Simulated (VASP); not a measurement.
# CdS (P6_3mc) in VASP: vibrations by perturbation theory with LDA

Aim: the vibrations by perturbation theory of CdS with LDA.

Everything below comes from runs of VASP 6.6.1. Logs are shortened: lines on timing, memory, paths and dates and some standing lists are left out, and cuts for length are marked.

## 1. The cell of the first run

It takes space group P6_3mc (No. 186, hexagonal). The conventional cell has a = 4.165 Å, b = 4.165 Å, c = 6.768 Å, α = 90.00°, β = 90.00°, γ = 120.00°. Cd (site symmetry 3m) has 4 S at 2.54 to 2.55 Å within 3.4 Å. S (site symmetry 3m) has 4 Cd at 2.54 to 2.55 Å within 3.4 Å.

## 2. Vibrations by perturbation theory, LDA

INCAR reads:

```
ALGO = Normal
EDIFF = 1E-8
ENCUT = 520
IBRION = 8
ISIF = 2
ISMEAR = 0
LASPH = T
LCHARG = T
LEPSILON = T
LREAL = F
LWAVE = F
NELM = 60
NSW = 1
PREC = Accurate
SIGMA = 0.01
```

KPOINTS reads:

```
k-points
0
Gamma
  9 9 4
```

POSCAR reads:

```
CdS
1.0
    4.1645756403      0.0000000000      0.0000000000
   -2.0822878201      3.6066283005      0.0000000000
    0.0000000000      0.0000000000      6.7680335248
Cd S
2 2
Direct
    0.6666666667      0.3333333333      0.5000729642
    0.3333333333      0.6666666667      0.0000729642
    0.6666666667      0.3333333333      0.8769270358
    0.3333333333      0.6666666667      0.3769270358
```

Potentials or basis: VASP PAW LDA potentials, release 64 (Cd, S).

Launch:

```bash
> cat potpaw_LDA.64/Cd/POTCAR potpaw_LDA.64/S/POTCAR > POTCAR
> mpirun -np 1 vasp_std > vasp.out
```

OUTCAR:

```text
EDIFF = 1E-8
   ENCUT = 520
   IBRION = 8
   ISIF = 2
   ISMEAR = 0
   LASPH = T
   LEPSILON = T
   LREAL = F
   NELM = 60
   NSW = 1
   PREC = Accurate

 ion  position               nearest neighbor table
   1  0.667  0.333  0.500-   4 2.54   4 2.54   4 2.54   3 2.55
   2  0.333  0.667  0.000-   3 2.54   3 2.54   3 2.54   4 2.55
   3  0.667  0.333  0.877-   2 2.54   2 2.54   2 2.54   1 2.55
   4  0.333  0.667  0.377-   1 2.54   1 2.54   1 2.54   2 2.55

  LATTYP: Found a hexagonal cell.
 ALAT       =     4.1645756403
 C/A-ratio  =     1.6251436183

  Lattice vectors:

 A1 = (   4.1645756403,   0.0000000000,   0.0000000000)
 A2 = (  -2.0822878201,   3.6066283005,   0.0000000000)
 A3 = (   0.0000000000,   0.0000000000,   6.7680335248)

Analysis of symmetry for initial positions (statically):
=====================================================================
 Subroutine PRICEL returns:
 Original cell was already a primitive cell.

 Routine SETGRP: Setting up the symmetry group for a
 hexagonal supercell.

 Subroutine GETGRP returns: Found 12 space group operations
 (whereof  6 operations were pure point group operations)
 out of a pool of 24 trial point group operations.

The static configuration has the point symmetry C_3v.
 The point group associated with its full space group is C_6v.

Analysis of symmetry for dynamics (positions and initial velocities):
=====================================================================
 Subroutine PRICEL returns:
 Original cell was already a primitive cell.

 Routine SETGRP: Setting up the symmetry group for a
 hexagonal supercell.

 Subroutine GETGRP returns: Found 12 space group operations
 (whereof  6 operations were pure point group operations)
 out of a pool of 24 trial point group operations.
[... 873 lines left out ...]
 ---------------------------------------------------------------------------------
 ion    1
    1     2.16350     0.00000     0.00000
    2     0.00000     2.16350     0.00000
    3    -0.00000     0.00000     2.26577
 ion    2
    1     2.16350     0.00000    -0.00000
    2     0.00000     2.16350     0.00000
    3     0.00000     0.00000     2.26577
 ion    3
    1    -2.16350    -0.00000     0.00000
    2    -0.00000    -2.16350     0.00000
    3    -0.00000     0.00000    -2.26577
 ion    4
    1    -2.16350    -0.00000    -0.00000
    2    -0.00000    -2.16350     0.00000
    3     0.00000    -0.00000    -2.26577

 INTERNAL STRAIN TENSOR FOR ION    4 for displacements in x,y,z  (eV/Angst):
          X           Y           Z          XY          YZ          ZX
  --------------------------------------------------------------------------------
  x    -0.00000     0.00000     0.00000    -5.46470     0.00000     3.29433
  y    -5.46470     5.46470     0.00000     0.00000     2.80797     0.00000
  z     3.06248     3.06248    -5.97693     0.00000     0.00000     0.00000

 SECOND DERIVATIVES (NOT SYMMETRIZED)
 ------------------------------------
               1X          1Y          1Z          2X          2Y          2Z          3X          3Y          3Z          4X          4Y          4Z
  1X    -4.524225   -0.000000    0.000000   -0.116149   -0.000000   -0.000000    0.170977    0.000000   -0.000000    4.469397    0.000000    0.000000
  1Y    -0.000000   -4.524225    0.000000   -0.000000   -0.116149    0.000000    0.000000    0.170977    0.000000    0.000000    4.469397    0.000000
  1Z     0.000000    0.000000   -5.867760   -0.000000    0.000000    1.580097   -0.000000    0.000000    3.092373   -0.000000    0.000000    1.195291
  2X    -0.116149   -0.000000    0.000000   -4.524225   -0.000000   -0.000000    4.469397    0.000000   -0.000000    0.170977    0.000000    0.000000
  2Y    -0.000000   -0.116149    0.000000   -0.000000   -4.524225    0.000000    0.000000    4.469397    0.000000    0.000000    0.170977    0.000000
  2Z     0.000000    0.000000    1.580097   -0.000000    0.000000   -5.867760    0.000000    0.000000    1.195291    0.000000    0.000000    3.092373
  3X     0.174890    0.000000    0.000000    4.471416    0.000000   -0.000000   -5.115829   -0.000000   -0.000000    0.469523    0.000000    0.000000
  3Y     0.000000    0.174890    0.000000    0.000000    4.471416    0.000000   -0.000000   -5.115829    0.000000    0.000000    0.469523    0.000000
  3Z    -0.000000    0.000000    3.097553   -0.000000   -0.000000    1.214361    0.000000    0.000000   -6.793481    0.000000    0.000000    2.481567
  4X     4.471416    0.000000    0.000000    0.174890    0.000000    0.000000    0.469523    0.000000   -0.000000   -5.115829   -0.000000    0.000000
  4Y     0.000000    4.471416   -0.000000    0.000000    0.174890   -0.000000    0.000000    0.469523   -0.000000   -0.000000   -5.115829   -0.000000
  4Z     0.000000    0.000000    1.214361    0.000000   -0.000000    3.097553   -0.000000    0.000000    2.481567   -0.000000   -0.000000   -6.793481

 Eigenvectors and eigenvalues of the dynamical matrix
 ----------------------------------------------------

   1 f  =    8.471002 THz    53.224872 2PiTHz  282.562197 cm-1    35.033232 meV
             X         Y         Z           dx          dy          dz
      2.082288  1.202209  3.384511     0.000000   -0.000000    0.096990
     -0.000000  2.404419  0.000494    -0.000000    0.000000   -0.096990
      2.082288  1.202209  5.935072     0.000000   -0.000000   -0.700423
     -0.000000  2.404419  2.551055    -0.000000    0.000000    0.700423
[... 71 lines left out ...]
  12 f/i=    0.007599 THz     0.047749 2PiTHz    0.253491 cm-1     0.031429 meV
             X         Y         Z           dx          dy          dz
      2.082288  1.202209  3.384511    -0.000000    0.000000    0.624110
     -0.000000  2.404419  0.000494    -0.000000    0.000000    0.624110
      2.082288  1.202209  5.935072    -0.000000    0.000000    0.332396
     -0.000000  2.404419  2.551055    -0.000000    0.000000    0.332396

--------------------------------------------------------------------------------------------------------

 MACROSCOPIC STATIC DIELECTRIC TENSOR IONIC CONTRIBUTION
 ------------------------------------------------------
           3.588749     0.000000    -0.000000
           0.000000     3.588749    -0.000000
          -0.000000    -0.000000     4.250544
 ------------------------------------------------------

 ELASTIC MODULI CONTR FROM IONIC RELAXATION (kBar)
 Direction    XX          YY          ZZ          XY          YZ          ZX
 --------------------------------------------------------------------------------
 XX        -237.3587    100.0425    133.9122     -0.0000     -0.0000     -0.0000
 YY         100.0425   -237.3587    133.9122     -0.0000      0.0000      0.0000
 ZZ         133.9122    133.9122   -261.1850      0.0000     -0.0000     -0.0000
 XY          -0.0000     -0.0000      0.0000   -168.7006      0.0000     -0.0000
 YZ          -0.0000      0.0000     -0.0000     -0.0000    -61.0598     -0.0000
 ZX          -0.0000      0.0000     -0.0000     -0.0000     -0.0000    -68.0761
 --------------------------------------------------------------------------------

 PIEZOELECTRIC TENSOR IONIC CONTR  for field in x, y, z        (C/m^2)
          XX          YY          ZZ          XY          YZ          ZX
  --------------------------------------------------------------------------------
  x    -0.00000     0.00000    -0.00000    -0.00000    -0.00000    -0.46509
  y    -0.00000     0.00000    -0.00000    -0.00000    -0.44048    -0.00000
  z    -0.50832    -0.50832     0.99145    -0.00000     0.00000     0.00000
```

stdout:

```text
POSCAR found type information on POSCAR CdS
 POSCAR found :  2 types and       4 ions
 scaLAPACK will be used
 LDA part: xc-table for (Slater(with rela. corr.)+CA(PZ))
 , standard interpolation
 POSCAR, INCAR and KPOINTS ok, starting setup
 FFT: planning ... GRIDC
 FFT: planning ... GRID_SOFT
 FFT: planning ... GRID
[... 33 lines left out ...]
 first order change of Fermi-energy  -0.23865E+00
 force on displaced ion       1 direction 3 :   0.000  -0.000  -5.868
 Born effective charge ion    1 direction 3 :   0.000  -0.000   2.254
 Linear response progress:
 first order change of Fermi-energy  -0.49650E-04
 force on displaced ion       3 direction 1 :  -5.116  -0.001   0.000
 Born effective charge ion    3 direction 1 :  -2.171   0.000  -0.000
 Linear response progress:
 first order change of Fermi-energy   0.23854E+00
 force on displaced ion       3 direction 3 :   0.000  -0.000  -6.793
 Born effective charge ion    3 direction 3 :  -0.000  -0.000  -2.276
 Born effective charges drift removed
 Linear response finished
```

Run time: 14 min. Hardware: 1 thread of Intel Xeon 6975P-C (Granite Rapids), shared host; peak memory 0.85 GiB.

Results:

| Item | Value |
| --- | --- |
| Electronic dielectric tensor (diagonal) | 7.01, 7.01, 7.17 |
| Born charges (mean of the diagonal) | Cd +2.20; S -2.20 e |
| Highest phonon frequency at Γ, LO-TO splitting left out | 283 cm⁻¹ |

Phonon frequencies in cm⁻¹ (negative: imaginary):
```
              q point                              frequencies
(0.000, 0.000, 0.000)  0 0 0 48 48 130 217 225 225 236 236 283
```

Electronic dielectric tensor:
```
7.01 0.00 0.00
0.00 7.01 0.00
0.00 0.00 7.17
```

Born effective charge tensors (e):
atom 1, Cd
```
2.16 0.00 0.00
0.00 2.16 0.00
0.00 0.00 2.27
```
atom 2, Cd
```
2.16 0.00 0.00
0.00 2.16 0.00
0.00 0.00 2.27
```
atom 3, S
```
-2.16  0.00  0.00
 0.00 -2.16  0.00
 0.00  0.00 -2.27
```
atom 4, S
```
-2.16  0.00  0.00
 0.00 -2.16  0.00
 0.00  0.00 -2.27
```

Caveat: the cell stands under pressure or tension, which shifts response properties.
